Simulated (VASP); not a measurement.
A run of VASP 6.6.1:

INCAR

```
PREC = Accurate
ENCUT = 520
EDIFF = 1E-7
ISMEAR = 0
SIGMA = 0.1
LREAL = False
LASPH = True
NELM = 80
ALGO = Fast
ISIF = 2
LWAVE = False
LCHARG = False
GGA = PS
NBANDS = 22
```

The input KPOINTS:

```
regular mesh
0
Gamma
  6 6 2
```

The input POSCAR:

```
Na
1.0
    3.1474965357      0.0000000000      0.0000000000
   -1.5737482678      2.7258119583      0.0000000000
    0.0000000000      0.0000000000     10.2796675700
Na
4
Direct
    0.0000000000      0.0000000000      0.0000000000
    0.0000000000      0.0000000000      0.5000000000
    0.3333333333      0.6666666667      0.2500000000
    0.6666666667      0.3333333333      0.7500000000
```

Potentials or basis: VASP PAW PBE potentials, release 64 (Na_pv).

Launch:

```bash
$ cat potpaw_PBE.64/Na_pv/POTCAR > POTCAR
$ mpirun -np 1 vasp_std > vasp.out
```

Hardware: 1 thread of Intel(R) Xeon(R) 6975P-C (Granite Rapids) (shared host).

Task: How long does it take, and how much memory?

Result: Run time: 21 s on 1 thread of Intel(R) Xeon(R) 6975P-C (Granite Rapids) (shared host), peak memory 0.19 GiB. Counts: scf iterations 20, k points 14.
